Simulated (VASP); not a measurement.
# GaN (P6_3mc) in VASP: G0W0 quasiparticle levels with PBE

Aim: the G0W0 quasiparticle levels of GaN with PBE.

All numbers are computed with VASP 6.6.1; they aren't measurements. Logs are shortened: lines on timing, memory, paths and dates and some standing lists are left out, and cuts for length are marked.

### Step 1. The cell of the first run

The structure is hexagonal, space group P6_3mc (No. 186). The conventional cell has a = 3.183 Å, b = 3.183 Å, c = 5.287 Å, α = 90.00°, β = 90.00°, γ = 120.00°. Ga (site symmetry 3m) has 4 N at 1.95 to 1.98 Å within 2.6 Å. N (site symmetry 3m) has 4 Ga at 1.95 to 1.98 Å within 2.6 Å.

### Step 2. G0W0 quasiparticle levels, PBE

File POSCAR:

```
GaN
1.0
    3.1831493761      0.0000000000      0.0000000000
   -1.5915746880      2.7566882238      0.0000000000
    0.0000000000      0.0000000000      5.2872977339
Ga N
2 2
Direct
    0.3333333333      0.6666666667      0.0005148602
    0.6666666667      0.3333333333      0.5005148602
    0.3333333333      0.6666666667      0.3744851398
    0.6666666667      0.3333333333      0.8744851398
```

File INCAR.step1:

```
SYSTEM = GaN
  ALGO = Normal
  EDIFF = 1E-8
  ENCUT = 500
  GGA = PE
  ISMEAR = 0
  LASPH = .TRUE.
  LCHARG = .FALSE.
  LREAL = .FALSE.
  LWAVE = .TRUE.
  NELM = 80
  PREC = Accurate
  SIGMA = 0.01
```

File INCAR.step2:

```
SYSTEM = GaN
  ALGO = Exact
  EDIFF = 1E-8
  ENCUT = 500
  GGA = PE
  ISMEAR = 0
  ISTART = 1
  LASPH = .TRUE.
  LCHARG = .FALSE.
  LOPTICS = .TRUE.
  LREAL = .FALSE.
  LWAVE = .TRUE.
  NBANDS = 211
  NELM = 1
  PREC = Accurate
  SIGMA = 0.01
```

File INCAR.step3:

```
SYSTEM = GaN
  ALGO = EVGW0
  EDIFF = 1E-8
  ENCUT = 500
  ENCUTGW = 150.0
  GGA = PE
  ISMEAR = 0
  ISTART = 1
  LASPH = .TRUE.
  LCHARG = .FALSE.
  LREAL = .FALSE.
  LWAVE = .FALSE.
  NBANDS = 211
  NBANDSGW = 26
  NELMGW = 1
  NOMEGA = 96
  OMEGAMAX = 20
  PREC = Accurate
  PRECFOCK = Fast
  SIGMA = 0.01
```

File KPOINTS:

```
k-points
0
G
  6 6 4
  0 0 0
```

Potentials or basis: VASP PAW PBE potentials, release 64 (Ga_d_GW, N_GW).

The run is started by

```bash
$ cat potpaw_PBE.64/Ga_d_GW/POTCAR potpaw_PBE.64/N_GW/POTCAR > POTCAR
$ cp INCAR.step1 INCAR
$ mpirun -np 1 vasp_std > vasp.out
$ cp INCAR.step2 INCAR
$ mpirun -np 1 vasp_std > vasp.out
$ cp INCAR.step3 INCAR
$ mpirun -np 1 vasp_std > vasp.out
```

OUTCAR:

```text
SYSTEM = GaN
   EDIFF = 1E-8
   ENCUT = 500
   ENCUTGW = 150.0
   GGA = PE
   ISMEAR = 0
   ISTART = 1
   LASPH = .TRUE.
   LREAL = .FALSE.
   NELMGW = 1
   PREC = Accurate
   PRECFOCK = Fast

 ion  position               nearest neighbor table
   1  0.333  0.667  0.001-   4 1.95   4 1.95   4 1.95   3 1.98
   2  0.667  0.333  0.501-   3 1.95   3 1.95   3 1.95   4 1.98
   3  0.333  0.667  0.374-   2 1.95   2 1.95   2 1.95   1 1.98
   4  0.667  0.333  0.874-   1 1.95   1 1.95   1 1.95   2 1.98

  LATTYP: Found a hexagonal cell.
 ALAT       =     3.1831493761
 C/A-ratio  =     1.6610272121

  Lattice vectors:

 A1 = (   3.1831493761,   0.0000000000,   0.0000000000)
 A2 = (  -1.5915746880,   2.7566882238,   0.0000000000)
 A3 = (   0.0000000000,   0.0000000000,   5.2872977339)

Analysis of symmetry for initial positions (statically):
=====================================================================
 Subroutine PRICEL returns:
 Original cell was already a primitive cell.

 Routine SETGRP: Setting up the symmetry group for a
 hexagonal supercell.

 Subroutine GETGRP returns: Found 12 space group operations
 (whereof  6 operations were pure point group operations)
 out of a pool of 24 trial point group operations.

The static configuration has the point symmetry C_3v.
 The point group associated with its full space group is C_6v.

Analysis of symmetry for dynamics (positions and initial velocities):
=====================================================================
 Subroutine PRICEL returns:
 Original cell was already a primitive cell.

 Routine SETGRP: Setting up the symmetry group for a
 hexagonal supercell.

 Subroutine GETGRP returns: Found 12 space group operations
 (whereof  6 operations were pure point group operations)
 out of a pool of 24 trial point group operations.

The dynamic configuration has the point symmetry C_3v.
 The point group associated with its full space group is C_6v.

 Subroutine INISYM returns: Found 12 space group operations
 (whereof  6 operations are pure point group operations),
 and found     1 'primitive' translations

----------------------------------------------------------------------------------------

                                     Primitive cell

  volume of cell :      46.3958

  direct lattice vectors                    reciprocal lattice vectors
     3.183149376  0.000000000  0.000000000     0.314154280  0.181377058  0.000000000
    -1.591574688  2.756688224  0.000000000     0.000000000  0.362754116  0.000000000
     0.000000000  0.000000000  5.287297734     0.000000000  0.000000000  0.189132531

  length of vectors
     3.183149376  3.183149376  5.287297734     0.362754116  0.362754116  0.189132531

  position of ions in fractional coordinates (direct lattice)
     0.333333333  0.666666667  0.000514860
     0.666666667  0.333333333  0.500514860
     0.333333333  0.666666667  0.374485140
     0.666666667  0.333333333  0.874485140

  ion indices of the primitive-cell ions
   primitive index   ion index
                 1           1
                 2           2
                 3           3
                 4           4

----------------------------------------------------------------------------------------

 KPOINTS: k-points

Automatic generation of k-mesh.
 Grid dimensions read from file:
 generate k-points for:    6    6    4

 Generating k-lattice:

  Cartesian coordinates                     Fractional coordinates (reciprocal lattice)
     0.052359047  0.030229510  0.000000000     0.166666667 -0.000000000  0.000000000
     0.000000000  0.060459019  0.000000000     0.000000000  0.166666667  0.000000000
     0.000000000  0.000000000  0.047283133     0.000000000  0.000000000  0.250000000

  Length of vectors
     0.060459019  0.060459019  0.047283133

  Shift w.r.t. Gamma in fractional coordinates (k-lattice)
     0.000000000  0.000000000  0.000000000

 Subroutine IBZKPT returns following result:
 ===========================================

 Found     21 irreducible k-points:

 Following reciprocal coordinates:
            Coordinates               Weight
  0.000000  0.000000  0.000000      1.000000
  0.166667 -0.000000  0.000000      6.000000
  0.333333 -0.000000  0.000000      6.000000
  0.500000  0.000000  0.000000      3.000000
  0.166667  0.166667  0.000000      6.000000
  0.333333  0.166667  0.000000     12.000000
[... 13 lines left out ...]
  0.333333  0.166667  0.500000     12.000000
  0.333333  0.333333  0.500000      2.000000
   k-points           NKPTS =     21   k-points in BZ     NKDIM =    144   number of bands    NBANDS=    211
   number of dos      NEDOS =    301   number of ions     NIONS =      4
   total plane-waves  NPLWV =  23040
   dimension x,y,z NGX =    24 NGY =   24 NGZ =   40
   dimension x,y,z NGXF=    48 NGYF=   48 NGZF=   80
   ions per type =               2   2
   NGX,Y,Z   is equivalent  to a cutoff of  12.53, 12.53, 12.58 a.u.
   NGXF,Y,Z  is equivalent  to a cutoff of  25.07, 25.07, 25.15 a.u.
 SYSTEM =  GaN
   PREC   = accura    normal or accurate (medium, high low for compatibility)
   ISTART =      1    job   : 0-new  1-cont  2-samecut
   ICHARG =      0    charge: 1-file 2-atom 10-const
   ISPIN  =      1    spin polarized calculation?
   LNONCOLLINEAR =      F non collinear calculations
   LSORBIT =      F    spin-orbit coupling
   LASPH  =      T    aspherical Exc in radial PAW
   ENCUT  =  500.0 eV  36.75 Ry    6.06 a.u.   5.80  5.80  9.64*2*pi/ulx,y,z
   NELM   =     60;   NELMIN=  2; NELMDL=  0     # of ELM steps
   EDIFF  = 0.1E-07   stopping-criterion for ELM
   LREAL  =      F    real-space projection
   EDIFFG = 0.1E-06   stopping-criterion for IOM
   NSW    =      0    number of steps for IOM
   IBRION =     -1    ionic relax: 0-MD 1-quasi-New 2-CG
   NFREE  =      0    steps in history (QN), initial steepest desc. (CG)
   ISIF   =      0    stress and relaxation
   ISYM   =      3    0-nonsym 1-usesym 2-fastsym
   POTIM  = 0.5000    time-step for ionic-motion
   TEBEG  =    0.0;   TEEND  =   0.0 temperature during run
   PSTRESS=    0.0 pullay stress
   NELECT =      36.0000    total number of electrons
   NUPDOWN=      -1.0000    fix difference up-down
   EMIN   =  10.00;   EMAX   =-10.00  energy-range for DOS
   EFERMI =   0.00;   METHOD = LEGACY
   ISMEAR =     0;   SIGMA  =   0.01  broadening in eV -4-tet -1-fermi 0-gaus
   EFERMI_NEDOS =   21; number of points for ismear=-14 and -15
   IALGO  =     38    algorithm
   IMIX   =      4    mixing-type and parameters
     AMIX     =   0.40;   BMIX     =  1.00
     AMIX_MAG =   1.60;   BMIX_MAG =  1.00
  volume/ion in A,a.u.               =      11.60        78.27
  Fermi-wavevector in a.u.,A,eV,Ry     =   1.504352  2.842813 30.791011  2.263075
  Thomas-Fermi vector in A             =   2.615343
   LORBIT       =      0    0 simple, 1 ext, 2 COOP (PROOUT), +10 PAW based schemes
   GGA     = PE    functional components
   LHFCALC =     T    Hartree Fock is set to
   PRECFOCK=fast      Normal, Fast or Accurate (Low or Medium for compatibility)
   ENCUT4O =  -1.0   cutoff for four orbital integrals eV
   NKREDX  =     1    reduce k-point grid by
   NKREDY  =     1    reduce k-point grid by
   NKREDZ  =     1    reduce k-point grid by
   AEXX    =    1.0000 exact exchange contribution
   HFSCREEN=    0.0000 screening length (either q_TF or 0.3 A-1)
   HFSCREENC=   0.0000 screening length for correlation (either q_TF or 0.3 A-1)
   ENCUTFOCK=  -1.0 apply spherical cutoff to Coloumb kernel
   IVDW    =     0    specifies the selected vdW correction
   LEPSILON=     F    determine dielectric tensor
   LRPA    =     F    only Hartree local field effects (RPA)
   LRPAFORCE           =     F    calculate RPA forces
   ENCUTGW             = 150.0    cutoff for response function in eV
   ENCUTGWSOFT         = 120.0    soft cutoff for Coulomb kernel in GW response function in eV
   ENCUTLF             =  -1.0    cutoff for local field effects
   NELMGW              =     1    number of iterations in solving QP/BSE equation
   NELMHF              =     1    number of iterations in the inner HF iteration
   NKREDLFX            =     1    NKREDLFY  =   1   NKREDLFZ  =   1
 non-spin polarized calculation
 Gauss-broadening in eV      SIGMA  =   0.01
  energy-cutoff  :      500.00
  volume of cell :       46.40
 maximum number of plane-waves:      1192
 NGX is ok and might be reduce to    24
   NGX = 11   NGY = 11   NGZ = 19
 maximum number of plane-waves:       201
 NGX is ok and might be reduce to    14

 QP shifts <psi_nk| G(iteration)W_0 |psi_nk>: iteration 1
 for sc-GW calculations column KS-energies equals QP-energies in previous step
 and V_xc(KS)=  KS-energies - (<T + V_ion + V_H > + <T+V_H+V_ion>^1  + <V_x>^1)

 k-point   1 :       0.0000    0.0000    0.0000
  band No.  KS-energies  QP-energies   sigma(KS)   V_xc(KS)     V^pw_x(r,r')   Z            occupation Imag(sigma)

      1     -10.8720     -11.8931     -16.4181     -14.8484     -24.5556       0.6505       2.0000       0.9495
      2     -10.0348     -11.7530     -20.5729     -18.0705     -29.2587       0.6866       2.0000       0.6184
      3      -8.5101     -11.4260     -25.5097     -21.4962     -34.8244       0.7265       2.0000       0.1565
      4      -8.4921     -11.3994     -25.5324     -21.5300     -34.8538       0.7264       2.0000       0.1579
      5      -8.4921     -11.3994     -25.5324     -21.5300     -34.8538       0.7264       2.0000       0.1579
      6      -8.4369     -11.3677     -25.6129     -21.5879     -34.9277       0.7281       2.0000       0.1506
[... 18 lines left out ...]
     25      16.6694      17.4106     -11.1208     -12.0794      -5.5536       0.7731       0.0000      -0.1426
     26      16.6694      17.4106     -11.1208     -12.0794      -5.5536       0.7731       0.0000      -0.1426

 k-point   2 :       0.1667   -0.0000    0.0000
  band No.  KS-energies  QP-energies   sigma(KS)   V_xc(KS)     V^pw_x(r,r')   Z            occupation Imag(sigma)

      1     -10.6251     -11.7343     -17.0236     -15.3499     -25.1999       0.6627       2.0000       0.9161
      2      -9.9756     -11.7688     -20.9557     -18.3640     -29.7051       0.6919       2.0000       0.5901
      3      -8.4801     -11.3997     -25.5386     -21.5225     -34.8542       0.7270       2.0000       0.1559
      4      -8.4579     -11.3731     -25.5814     -21.5724     -34.9085       0.7271       2.0000       0.1572
      5      -8.4143     -11.3247     -25.4618     -21.4679     -34.7417       0.7287       2.0000       0.1601
      6      -8.3878     -11.3320     -25.6878     -21.6529     -35.0163       0.7297       2.0000       0.1496
[... 558 lines left out ...]
     25      17.3055      17.9349     -11.0345     -11.8543      -5.2723       0.7678       0.0000      -0.2003
     26      17.3055      17.9349     -11.0345     -11.8543      -5.2723       0.7678       0.0000      -0.2003

 k-point  21 :       0.3333    0.3333    0.5000
  band No.  KS-energies  QP-energies   sigma(KS)   V_xc(KS)     V^pw_x(r,r')   Z            occupation Imag(sigma)

      1      -9.8729     -11.7732     -21.5424     -18.8183     -30.3832       0.6976       2.0000       0.5471
      2      -9.8729     -11.7732     -21.5424     -18.8183     -30.3832       0.6976       2.0000       0.5471
      3      -8.3713     -11.3204     -25.6133     -21.5736     -34.9045       0.7300       2.0000       0.1437
      4      -8.3713     -11.3204     -25.6133     -21.5736     -34.9045       0.7300       2.0000       0.1437
      5      -8.3668     -11.3184     -25.6607     -21.6189     -34.9679       0.7303       2.0000       0.1473
      6      -8.3668     -11.3184     -25.6607     -21.6189     -34.9679       0.7303       2.0000       0.1473
[... 18 lines left out ...]
     25      18.8430      19.2650     -10.0646     -10.6050      -4.5443       0.7809       0.0000      -0.2106
     26      18.8430      19.2650     -10.0646     -10.6050      -4.5443       0.7809       0.0000      -0.2106
```

Wall time 61 min (1 thread of Intel Xeon Platinum 8259CL at 2.50GHz (Skylake/Cascade Lake), shared host); peak memory 1.1 GiB.

Results:

* Quasiparticle gap: 2.87 eV
* Least direct quasiparticle gap: 2.87 eV
* Band gap of the starting levels on the mesh: 1.73 eV
* Least direct gap of the starting levels on the mesh: 1.73 eV

Caveat: the k points lie up to 0.38 Å⁻¹ apart; bands, screening cutoff and mesh are small and nothing is extrapolated, so the quasiparticle values aren't converged.
